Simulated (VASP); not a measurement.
Set up this calculation in VASP 6.6.1, as the native input.

- Task: relaxation of volume and atoms at fixed shape
- Functional: PBEsol
- Potentials or basis: VASP PAW PBE potentials, release 64 (Zn, Mg, S)
- Cutoff: 600 eV
- k mesh: 1 × 1 × 1, shifted
- Occupations: fermi-dirac, width 0.05 eV
- Spin: no spin polarisation
- Dipole correction: no
- Further INCAR settings: LREAL = Auto; ALGO = Normal; EDIFF = 1e-07; ISYM = 0; IBRION = 2; EDIFFG = -0.03; NSW = 100; ISIF = 8

The structure of Mg13Zn3S16 lies in POSCAR:

```
Mg13Zn3S16
1.0
   11.1908650000      0.0000000000      0.0000000000
    0.0000000000     11.1908650000      0.0000000000
    0.0000000000      0.0000000000     11.1908650000
Zn Mg S
6 26 32
Direct
    0.9963200000      0.0005170000      0.0012200000
    0.9994630000      0.4960010000      0.0015710000
    0.7489420000      0.2497790000      0.4968100000
    0.2504140000      0.9991720000      0.7518920000
    0.7496320000      0.9996930000      0.2474590000
    0.9986090000      0.2510810000      0.7502740000
    0.9983030000      0.9996430000      0.4958750000
    0.0009930000      0.5028600000      0.4975270000
    0.5018580000      0.9956690000      0.0000460000
    0.5025580000      0.9992460000      0.5010380000
    0.5025180000      0.5021920000      0.0010480000
    0.4989660000      0.4970370000      0.4983520000
    0.2523320000      0.2495010000      0.0006530000
    0.2501890000      0.2476100000      0.5011580000
    0.2497440000      0.7489480000      0.0014060000
    0.2521960000      0.7517140000      0.4988390000
    0.7504100000      0.2518050000      0.0021680000
    0.7493470000      0.7494730000      0.0030650000
    0.7495570000      0.7476930000      0.4991650000
    0.2503990000      0.0000380000      0.2515570000
    0.2478860000      0.5027670000      0.2531230000
    0.2506460000      0.5043400000      0.7528650000
    0.7511660000      0.9985350000      0.7496140000
    0.7509350000      0.5002540000      0.2491360000
    0.7507340000      0.5010820000      0.7529800000
    0.0031790000      0.2501310000      0.2469600000
    0.0013110000      0.7498830000      0.2500730000
    0.9995710000      0.7478520000      0.7510810000
    0.4988700000      0.2498080000      0.2513970000
    0.5012780000      0.2500350000      0.7520090000
    0.4999200000      0.7499750000      0.2490720000
    0.4990570000      0.7508710000      0.7517970000
    0.1247820000      0.1248310000      0.1228890000
    0.1239660000      0.1253440000      0.6239020000
    0.1256730000      0.6266100000      0.1216890000
    0.1245220000      0.6247080000      0.6242870000
    0.6285500000      0.1236330000      0.1257430000
    0.6269990000      0.1233200000      0.6233830000
    0.6244290000      0.6237220000      0.1268120000
    0.6255210000      0.6233040000      0.6225370000
    0.3747660000      0.3756550000      0.1239830000
    0.3748100000      0.3750770000      0.6276640000
    0.3742220000      0.8780020000      0.1249250000
    0.3731030000      0.8770620000      0.6248080000
    0.8759650000      0.3736360000      0.1259030000
    0.8737250000      0.3748590000      0.6226990000
    0.8751790000      0.8756270000      0.1233170000
    0.8771810000      0.8725190000      0.6255440000
    0.3743010000      0.1275960000      0.3724390000
    0.3772710000      0.1204120000      0.8726150000
    0.3747340000      0.6254530000      0.3750920000
    0.3749420000      0.6261950000      0.8731320000
    0.8754940000      0.1246500000      0.3734340000
    0.8766880000      0.1253080000      0.8741550000
    0.8761640000      0.6243970000      0.3734450000
    0.8738950000      0.6236610000      0.8754780000
    0.1277940000      0.3746050000      0.3780200000
    0.1244240000      0.3745350000      0.8773930000
    0.1265590000      0.8746160000      0.3782040000
    0.1275990000      0.8737060000      0.8749050000
    0.6243330000      0.3765550000      0.3751710000
    0.6227850000      0.3763810000      0.8754750000
    0.6239500000      0.8761470000      0.3749810000
    0.6235390000      0.8765770000      0.8748350000
```

These files were run (other wordings do the same):

INCAR

```
PREC = Accurate ; ENCUT = 600
EDIFF = 1E-7 ; ISMEAR = -1
SIGMA = 0.05 ; LREAL = Auto
LASPH = True ; NELM = 120
ALGO = Normal ; ISIF = 8
LWAVE = False ; LCHARG = False
GGA = PS ; IBRION = 2
NSW = 100 ; EDIFFG = -0.03
ISYM = 0 ; GGA_COMPAT = False
NELMIN = 4 ; NCORE = 4
```

KPOINTS

```
Automatic mesh
0
Gamma
  1 1 1
  0.25 0.25 0.25
```

Potentials or basis: VASP PAW PBE potentials, release 64 (Zn, Mg, S).

Launch:

```bash
$ cat potpaw_PBE.64/Zn/POTCAR potpaw_PBE.64/Mg/POTCAR potpaw_PBE.64/S/POTCAR > POTCAR
$ mpirun -np 4 vasp_std > vasp.out
```

It gave:

```yaml
Relaxed_volume: 21.89 Å³/atom
Relaxed_cell: a = 11.189 Å, b = 11.189 Å, c = 11.189 Å, α = 90.00°, β = 90.00°, γ = 90.00°
Space_group_after_relaxing_to_0.1_Å: P1 (No. 1)
Energy_gained_by_relaxing: 13.1 meV/atom
Ionic_steps: 12
Pressure_after_relaxing: 0.0 GPa
Largest_force_after_relaxing: 0.023 eV/Å
Band_gap_on_the_k_mesh: 3.72 eV
```

Caveat: the PAW data sets were made with another functional, which shifts forces and pressure a little; a shifted mesh leaves out Γ, where band edges can lie.

It took 50 min on 4 MPI ranks on AMD EPYC 9R45 96-Core Processor (Zen 5) (shared host), peak memory 0.61 GiB a rank.
